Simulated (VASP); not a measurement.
# Mg5SiN2 in VASP: notebook, part 2 of 2

VASP 6.6.1. The steps go on from the part before.

## (3) Single point, PBE

This run uses another cell than the first one, of 18.56 Å³/atom.

Contents of INCAR:

```
  PREC = Accurate
  ENCUT = 600
  EDIFF = 1E-6
  ISMEAR = 0
  SIGMA = 0.15
  LREAL = False
  LASPH = True
  NELM = 120
  ALGO = Normal
  ISIF = 2
  LWAVE = False
  LCHARG = False
  GGA = PE
  NBANDS = 22
  GGA_COMPAT = False
```

Contents of KPOINTS:

```
regular mesh
0
Gamma
  3 3 3
```

Contents of POSCAR:

```
Mg5SiN2
1.0
   -3.5862856798      3.5862856798      2.8855780710
    3.5862856798     -3.5862856798      2.8855780710
    3.5862856798      3.5862856798     -2.8855780710
Mg Si N
5 1 2
Direct
    0.7387111622      0.7387111622      0.4774223243
    0.2612888378      0.2612888378      0.5225776757
    0.7387111622      0.2612888378      0.0000000000
    0.2612888378      0.7387111622      0.0000000000
    0.0000000000      0.0000000000      0.0000000000
    0.5000000000      0.5000000000      0.0000000000
    0.5000000000      0.0000000000      0.5000000000
    0.0000000000      0.5000000000      0.5000000000
```

Potentials or basis: VASP PAW PBE potentials, release 64 (Mg, Si, N).

The run is started by

```
cat potpaw_PBE.64/Mg/POTCAR potpaw_PBE.64/Si/POTCAR potpaw_PBE.64/N/POTCAR > POTCAR
mpirun -np 1 vasp_std > vasp.out
```

OUTCAR:

```text
PREC = Accurate
   ENCUT = 600
   EDIFF = 1E-6
   ISMEAR = 0
   LREAL = False
   LASPH = True
   NELM = 120
   ISIF = 2
   GGA = PE

 ion  position               nearest neighbor table
   1  0.739  0.739  0.477-   6 2.42   7 2.54   8 2.54   5 2.65   2 2.89   2 2.89   4 3.42   3 3.42

   2  0.261  0.261  0.523-   6 2.42   7 2.54   8 2.54   5 2.65   1 2.89   1 2.89   4 3.42   3 3.42

   3  0.739  0.261  0.000-   6 2.42   8 2.54   7 2.54   5 2.65   4 2.89   4 2.89   2 3.42   1 3.42

   4  0.261  0.739  0.000-   6 2.42   7 2.54   8 2.54   5 2.65   3 2.89   3 2.89   2 3.42   1 3.42

   5  0.000  0.000  0.000-   3 2.65   4 2.65   2 2.65   1 2.65   6 2.89   6 2.89
   6  0.500  0.500  0.000-   1 2.42   2 2.42   3 2.42   4 2.42   5 2.89   5 2.89
   7  0.500  0.000  0.500-   3 2.54   4 2.54   1 2.54   2 2.54
   8  0.000  0.500  0.500-   4 2.54   3 2.54   1 2.54   2 2.54

  LATTYP: Found a body centered tetragonal cell.
 ALAT       =     7.1725713596
 C/A-ratio  =     0.8046146706

  Lattice vectors:

 A1 = (  -3.5862856798,   3.5862856798,   2.8855780710)
 A2 = (   3.5862856798,  -3.5862856798,   2.8855780710)
 A3 = (   3.5862856798,   3.5862856798,  -2.8855780710)

Analysis of symmetry for initial positions (statically):
=====================================================================
 Subroutine PRICEL returns:
 Original cell was already a primitive cell.

 Routine SETGRP: Setting up the symmetry group for a
 body centered tetragonal supercell.

 Subroutine GETGRP returns: Found 16 space group operations
 (whereof 16 operations were pure point group operations)
 out of a pool of 16 trial point group operations.

The static configuration has the point symmetry D_4h.

Analysis of symmetry for dynamics (positions and initial velocities):
=====================================================================
 Subroutine PRICEL returns:
 Original cell was already a primitive cell.

 Routine SETGRP: Setting up the symmetry group for a
 body centered tetragonal supercell.

 Subroutine GETGRP returns: Found 16 space group operations
 (whereof 16 operations were pure point group operations)
 out of a pool of 16 trial point group operations.

The dynamic configuration has the point symmetry D_4h.

 Subroutine INISYM returns: Found 16 space group operations
 (whereof 16 operations are pure point group operations),
 and found     1 'primitive' translations

----------------------------------------------------------------------------------------

                                     Primitive cell

  volume of cell :     148.4508

  direct lattice vectors                    reciprocal lattice vectors
    -3.586285680  3.586285680  2.885578071     0.000000000  0.139420014  0.173275506
     3.586285680 -3.586285680  2.885578071     0.139420014  0.000000000  0.173275506
     3.586285680  3.586285680 -2.885578071     0.139420014  0.139420014  0.000000000

  length of vectors
     5.835190722  5.835190722  5.835190722     0.222401307  0.222401307  0.197169675

  position of ions in fractional coordinates (direct lattice)
     0.738711162  0.738711162  0.477422324
     0.261288838  0.261288838  0.522577676
[... 46 lines left out ...]
  0.000000  0.000000  0.000000      1.000000
  0.333333 -0.000000  0.000000      8.000000
  0.333333  0.333333  0.000000      8.000000
 -0.333333  0.333333  0.000000      4.000000
 -0.333333  0.333333  0.333333      4.000000
 -0.333333 -0.333333  0.333333      2.000000
   k-points           NKPTS =      6   k-points in BZ     NKDIM =      6   number of bands    NBANDS=     22
   number of dos      NEDOS =    301   number of ions     NIONS =      8
   total plane-waves  NPLWV = 110592
   dimension x,y,z NGX =    48 NGY =   48 NGZ =   48
   dimension x,y,z NGXF=    96 NGYF=   96 NGZF=   96
   ions per type =               5   1   2
   NGX,Y,Z   is equivalent  to a cutoff of  13.68, 13.68, 13.68 a.u.
   NGXF,Y,Z  is equivalent  to a cutoff of  27.35, 27.35, 27.35 a.u.
 SYSTEM =  unknown system
   PREC   = accura    normal or accurate (medium, high low for compatibility)
   ISTART =      0    job   : 0-new  1-cont  2-samecut
   ICHARG =      2    charge: 1-file 2-atom 10-const
   ISPIN  =      1    spin polarized calculation?
   LNONCOLLINEAR =      F non collinear calculations
   LSORBIT =      F    spin-orbit coupling
   LASPH  =      T    aspherical Exc in radial PAW
   ENCUT  =  600.0 eV  44.10 Ry    6.64 a.u.  11.65 11.65 11.65*2*pi/ulx,y,z
   NELM   =    120;   NELMIN=  2; NELMDL= -5     # of ELM steps
   EDIFF  = 0.1E-05   stopping-criterion for ELM
   LREAL  =      F    real-space projection
   EDIFFG = 0.1E-04   stopping-criterion for IOM
   NSW    =      0    number of steps for IOM
   IBRION =     -1    ionic relax: 0-MD 1-quasi-New 2-CG
   NFREE  =      0    steps in history (QN), initial steepest desc. (CG)
   ISIF   =      2    stress and relaxation
   ISYM   =      2    0-nonsym 1-usesym 2-fastsym
   POTIM  = 0.5000    time-step for ionic-motion
   TEBEG  =    0.0;   TEEND  =   0.0 temperature during run
   PSTRESS=    0.0 pullay stress
   NELECT =      24.0000    total number of electrons
   NUPDOWN=      -1.0000    fix difference up-down
   EMIN   =  10.00;   EMAX   =-10.00  energy-range for DOS
   EFERMI =   0.00;   METHOD = LEGACY
   ISMEAR =     0;   SIGMA  =   0.15  broadening in eV -4-tet -1-fermi 0-gaus
   EFERMI_NEDOS =   21; number of points for ismear=-14 and -15
   IALGO  =     38    algorithm
   IMIX   =      4    mixing-type and parameters
     AMIX     =   0.40;   BMIX     =  1.00
     AMIX_MAG =   1.60;   BMIX_MAG =  1.00
  volume/ion in A,a.u.               =      18.56       125.22
  Fermi-wavevector in a.u.,A,eV,Ry     =   0.891835  1.685323 10.821655  0.795369
  Thomas-Fermi vector in A             =   2.013706
   LORBIT       =      0    0 simple, 1 ext, 2 COOP (PROOUT), +10 PAW based schemes
   GGA     = PE    functional components
   LHFCALC =     F    Hartree Fock is set to
   AEXX    =    0.0000 exact exchange contribution
   IVDW    =     0    specifies the selected vdW correction
   LEPSILON=     F    determine dielectric tensor
   LRPA    =     F    only Hartree local field effects (RPA)
 non-spin polarized calculation
 Gauss-broadening in eV      SIGMA  =   0.15
  energy-cutoff  :      600.00
  volume of cell :      148.45
 maximum number of plane-waves:      4983
 NGX is ok and might be reduce to    48
   NGX = 23   NGY = 23   NGZ = 23

 number of electron      24.0000001 magnetization

 Free energy of the ion-electron system (eV)
  ---------------------------------------------------
  ext. energy  EPLUGINS =         0.00000000
  ---------------------------------------------------
  free energy    TOTEN  =       -21.69215913 eV

  energy without entropy =      -21.62864549  energy(sigma->0) =      -21.66040231

 E-fermi :   2.8000     XC(G=0):  -8.9607

 val. band max:        2.7374321284   @ k =  -0.3333  -0.3333   0.3333
 cond. band min:       2.8360231246   @ k =   0.3333   0.3333   0.0000
 fundamental gap:      0.0985909962
 Fermi energy:         2.7999891409

 k-point     1 :       0.0000    0.0000    0.0000
  band No.  band energies     occupation
      1      -9.7869      2.00000
      2      -8.8645      2.00000
      3      -5.3562      2.00000
      4      -0.4664      2.00000
      5      -0.4664      2.00000
      6       0.1811      2.00000
[... 139 lines left out ...]
     21       8.2699      0.00000
     22       8.3137      0.00000

------------------------ aborting loop because EDIFF is reached ----------------------------------------

  FORCE on cell =-STRESS in cart. coord.  units (eV):
  Direction    XX          YY          ZZ          XY          YZ          ZX
  --------------------------------------------------------------------------------------
  -------------------------------------------------------------------------------------
  Total        0.0081129      0.0081129      0.2361561      0.0000000      0.0000000      0.0000000
  in kB        0.0875597      0.0875597      2.5487500      0.0000000      0.0000000      0.0000000
  external PRESSURE =       0.9079565 kB  Pullay stress =       0.0000000 kB

 VOLUME and BASIS-vectors are now :
 -----------------------------------------------------------------------------
  energy-cutoff  :      600.00
  volume of cell :      148.45
      direct lattice vectors                 reciprocal lattice vectors
    -3.586285680  3.586285680  2.885578071     0.000000000  0.139420014  0.173275506
     3.586285680 -3.586285680  2.885578071     0.139420014  0.000000000  0.173275506
     3.586285680  3.586285680 -2.885578071     0.139420014  0.139420014  0.000000000

 POSITION                                       TOTAL-FORCE (eV/Angst)
 -----------------------------------------------------------------------------------
      1.71217      1.71217      2.88558         0.002828      0.002828     -0.000000
      1.87411      1.87411     -0.00000        -0.002828     -0.002828      0.000000
     -1.71217      1.71217      2.88558        -0.002828      0.002828     -0.000000
      1.71217     -1.71217      2.88558         0.002828     -0.002828     -0.000000
      0.00000      0.00000      0.00000        -0.000000      0.000000     -0.000000
      0.00000      0.00000      2.88558         0.000000      0.000000     -0.000000
      0.00000      3.58629      0.00000         0.000000     -0.000000     -0.000000
      3.58629      0.00000      0.00000         0.000000     -0.000000     -0.000000
 -----------------------------------------------------------------------------------
    total drift:                               -0.000000     -0.000000      0.000000

  FREE ENERGIE OF THE ION-ELECTRON SYSTEM (eV)
  ---------------------------------------------------
  free  energy   TOTEN  =       -21.6921591273 eV

  energy  without entropy=      -21.6286454921  energy(sigma->0) =      -21.66040231
```

Run time: 51 s. Hardware: 1 thread of AMD EPYC 7R43 (Zen 3), shared host; peak memory 0.28 GiB.

Results:

| Property | Result |
| --- | --- |
| Free energy | -21.6922 eV |
| Pressure | 0.1 GPa |
| Largest force | 0.004 eV/Å |
| Band gap on the k mesh | zero (bands 12 and 13 overlap by 0.36 eV) |

Forces on the atoms (eV/Å):
```
Mg   0.003  0.003  0.000
Mg  -0.003 -0.003  0.000
Mg  -0.003  0.003  0.000
Mg   0.003 -0.003  0.000
Mg   0.000  0.000  0.000
Si   0.000  0.000  0.000
N    0.000  0.000  0.000
N    0.000  0.000  0.000
```

Stress tensor (GPa, compression positive):
```
0.01 0.00 0.00
0.00 0.01 0.00
0.00 0.00 0.25
```

Levels at points of the mesh, in eV from the Fermi level:
```tsv
k point	band 8	band 9	band 10	band 11	band 12	band 13	band 14	band 15	band 16	band 17
(0.00, 0.00, 0.00)	-2.12	-2.12	-1.99	-0.93	-0.32	-0.32	0.40	0.40	1.06	2.23
```

Caveat: the k points lie up to 0.47 Å⁻¹ apart.

## (4) Single point, PBE

This run uses another cell than the first one, of 23.23 Å³/atom.

Contents of INCAR:

```
  ALGO = Normal
  EDIFF = 1E-6
  ENCUT = 600
  GGA = PE
  GGA_COMPAT = F
  ISIF = 2
  ISMEAR = 0
  LASPH = T
  LCHARG = F
  LREAL = F
  LWAVE = F
  NBANDS = 22
  NELM = 120
  PREC = Accurate
  SIGMA = 0.15
```

Contents of KPOINTS:

```
k-points
0
Gamma
  3 3 3
```

Contents of POSCAR:

```
Mg5SiN2
1.0
   -4.0319004134      4.0319004134      2.8578857399
    4.0319004134     -4.0319004134      2.8578857399
    4.0319004134      4.0319004134     -2.8578857399
Mg Si N
5 1 2
Direct
   -0.0000443743      0.6738843500      0.6738399758
    0.6738843500      1.0000443743      0.6739287243
    0.3261156500     -0.0000443743      0.3260712757
    1.0000443743      0.3261156500      0.3261600242
    0.5000000000      0.5000000000      0.0000000000
    0.0000000000      0.0000000000      0.0000000000
    0.2500000000      0.7500000000      0.5000000000
    0.7500000000      0.2500000000      0.5000000000
```

Potentials or basis: VASP PAW PBE potentials, release 64 (Mg, Si, N).

The run is started by

```
cat potpaw_PBE.64/Mg/POTCAR potpaw_PBE.64/Si/POTCAR potpaw_PBE.64/N/POTCAR > POTCAR
mpirun -np 1 vasp_std > vasp.out
```

OUTCAR:

```text
EDIFF = 1E-6
   ENCUT = 600
   GGA = PE
   ISIF = 2
   ISMEAR = 0
   LASPH = T
   LREAL = F
   NELM = 120
   PREC = Accurate

 ion  position               nearest neighbor table
   1  1.000  0.674  0.674-   8 2.00   7 2.00   6 2.63   4 2.80   2 3.48   3 3.48   2 3.48   3 3.48

   2  0.674  0.000  0.674-   8 2.00   7 2.00   6 2.63   3 2.80   1 3.48   4 3.48   1 3.48   4 3.48

   3  0.326  1.000  0.326-   7 2.00   8 2.00   6 2.63   2 2.80   4 3.48   1 3.48   4 3.48   1 3.48

   4  0.000  0.326  0.326-   7 2.00   8 2.00   6 2.63   1 2.80   3 3.48   2 3.48   3 3.48   2 3.48

   5  0.500  0.500  0.000-   6 2.86   6 2.86
   6  0.000  0.000  0.000-   1 2.63   4 2.63   3 2.63   2 2.63   5 2.86   5 2.86
   7  0.250  0.750  0.500-   3 2.00   2 2.00   4 2.00   1 2.00
   8  0.750  0.250  0.500-   2 2.00   3 2.00   1 2.00   4 2.00

  LATTYP: Found a body centered tetragonal cell.
 ALAT       =     8.0638008268
 C/A-ratio  =     0.7088185339

  Lattice vectors:

 A1 = (  -4.0319004134,   4.0319004134,   2.8578857399)
 A2 = (   4.0319004134,  -4.0319004134,   2.8578857399)
 A3 = (   4.0319004134,   4.0319004134,  -2.8578857399)

[... 174 lines left out ...]

 k-point     1 :       0.0000    0.0000    0.0000
  band No.  band energies     occupation
      1     -11.6399      2.00000
      2     -10.5840      2.00000
      3      -5.9075      2.00000
      4      -2.4255      2.00000
      5      -1.5440      2.00000
      6      -1.5440      2.00000
[... 139 lines left out ...]
     21       7.0136      0.00000
     22       7.4196      0.00000

------------------------ aborting loop because EDIFF is reached ----------------------------------------

  FORCE on cell =-STRESS in cart. coord.  units (eV):
  Direction    XX          YY          ZZ          XY          YZ          ZX
  --------------------------------------------------------------------------------------
  -------------------------------------------------------------------------------------
  Total        0.0415240      0.0415240     -0.0688824      0.0000000     -0.0000000     -0.0000000
  in kB        0.3580018      0.3580018     -0.5938745      0.0000000     -0.0000000     -0.0000000
  external PRESSURE =       0.0407097 kB  Pullay stress =       0.0000000 kB

 VOLUME and BASIS-vectors are now :
 -----------------------------------------------------------------------------
  energy-cutoff  :      600.00
  volume of cell :      185.83
      direct lattice vectors                 reciprocal lattice vectors
    -4.031900413  4.031900413  2.857885740     0.000000000  0.124010999  0.174954510
     4.031900413 -4.031900413  2.857885740     0.124010999  0.000000000  0.174954510
     4.031900413  4.031900413 -2.857885740     0.124010999  0.124010999  0.000000000

 POSITION                                       TOTAL-FORCE (eV/Angst)
 -----------------------------------------------------------------------------------
      1.40217      4.03154      2.85789         0.007333      0.000192     -0.000000
      0.00036      5.43407      0.00000        -0.000192      0.007333      0.000000
      4.03154     -1.40217      2.85789         0.000192     -0.007333     -0.000000
      2.62973      0.00036      0.00000        -0.007333     -0.000192     -0.000000
      0.00000      0.00000      2.85789        -0.000000     -0.000000     -0.000000
      0.00000      0.00000      0.00000        -0.000000     -0.000000     -0.000000
      4.03190     -0.00000      1.42894         0.000000      0.000000      0.000000
     -0.00000      4.03190      1.42894        -0.000000     -0.000000     -0.000000
 -----------------------------------------------------------------------------------
    total drift:                               -0.000000     -0.000000      0.000000

  FREE ENERGIE OF THE ION-ELECTRON SYSTEM (eV)
  ---------------------------------------------------
  free  energy   TOTEN  =       -30.1812195197 eV

  energy  without entropy=      -30.1496276720  energy(sigma->0) =      -30.16542360
```

OSZICAR:

```text
N       E                     dE             d eps       ncg     rms          rms(c)
DAV:   1     0.862473954115E+02    0.86247E+02   -0.93584E+03   264   0.943E+02
DAV:   2    -0.259949059672E+02   -0.11224E+03   -0.10611E+03   370   0.153E+02
DAV:   3    -0.427542368898E+02   -0.16759E+02   -0.16652E+02   330   0.610E+01
DAV:   4    -0.430275918490E+02   -0.27335E+00   -0.27320E+00   312   0.936E+00
DAV:   5    -0.430312277961E+02   -0.36359E-02   -0.36358E-02   346   0.102E+00    0.163E+01
DAV:   6    -0.310176342352E+02    0.12014E+02   -0.53909E+01   300   0.327E+01    0.803E+00
DAV:   7    -0.304944261571E+02    0.52321E+00   -0.62404E+00   276   0.103E+01    0.355E+00
DAV:   8    -0.302819226901E+02    0.21250E+00   -0.33732E+00   312   0.444E+00    0.279E+00
DAV:   9    -0.301905789294E+02    0.91344E-01   -0.26172E-01   306   0.306E+00    0.897E-01
DAV:  10    -0.301833974477E+02    0.71815E-02   -0.25557E-02   302   0.832E-01    0.406E-01
DAV:  11    -0.301814685492E+02    0.19289E-02   -0.30002E-03   306   0.245E-01    0.168E-01
DAV:  12    -0.301813292644E+02    0.13928E-03   -0.11570E-03   352   0.189E-01    0.856E-02
DAV:  13    -0.301812180452E+02    0.11122E-03   -0.36816E-04   312   0.112E-01    0.201E-02
DAV:  14    -0.301812215800E+02   -0.35348E-05   -0.35001E-05   306   0.295E-02    0.148E-02
DAV:  15    -0.301812194855E+02    0.20945E-05   -0.99559E-06   314   0.159E-02    0.373E-03
DAV:  16    -0.301812195197E+02   -0.34149E-07   -0.16758E-06   208   0.729E-03
   1 F= -.30181220E+02 E0= -.30165424E+02  d E =-.315918E-01
```

stdout:

```text
POSCAR found type information on POSCAR MgSiN
 POSCAR found :  3 types and       8 ions
 scaLAPACK will be used
 LDA part: xc-table for (Slater+PW92), standard interpolation
 POSCAR, INCAR and KPOINTS ok, starting setup
 FFT: planning ... GRIDC
 FFT: planning ... GRID_SOFT
 FFT: planning ... GRID
 WAVECAR not read
 entering main loop
```

Run time: 73 s. Hardware: 1 thread of AMD EPYC 7R43 (Zen 3), shared host; peak memory 0.36 GiB.

What came out:

```yaml
Free_energy: -30.1812 eV
Pressure: 0.0 GPa
Largest_force: 0.007 eV/Å
Band_gap_on_the_k_mesh: 0.15 eV
```

Forces in eV/Å, atoms in the order of the input:
```
Mg   0.007  0.000  0.000
Mg   0.000  0.007  0.000
Mg   0.000 -0.007  0.000
Mg  -0.007  0.000  0.000
Mg   0.000  0.000  0.000
Si   0.000  0.000  0.000
N    0.000  0.000  0.000
N    0.000  0.000  0.000
```

Stress tensor (GPa, compression positive):
```
 0.04  0.00  0.00
 0.00  0.04  0.00
 0.00  0.00 -0.06
```

Levels at points of the mesh, in eV from the valence-band top:
```
           k point  band 10  band 11  band 12  band 13  band 14  band 15
(0.00, 0.00, 0.00)    -1.07    -1.07    -0.64     0.15     0.67     1.76
```

Caveat: the k points lie up to 0.45 Å⁻¹ apart; an odd mesh through Γ misses points on the zone boundary, where band edges can lie.

## (5) Summary

```tsv
cell	gap on the mesh (eV)	pressure (GPa)
a = 6.739 Å, angles 137.1, 137.1, 62.4°, 8 atoms, atomic positions A	none	0.1
a = 5.835 Å, angles 104.2, 104.2, 120.7°, 8 atoms, atomic positions B	none	0.1
a = 6.378 Å, angles 101.6, 101.6, 126.8°, 8 atoms, atomic positions C	0.15	0.0
```

Alike in all rows: task single point; level PBE; potentials or basis VASP PAW PBE potentials, release 64 (Mg, Si, N); no spin polarisation; k mesh 3 × 3 × 3; cutoff (eV) 600; smearing gaussian 0.15 eV.

Caveats: all runs use coarse meshes; an odd mesh through Γ misses points on the zone boundary, where band edges can lie (at least some runs).

Absolute energies hang on the potentials; compare differences alone.
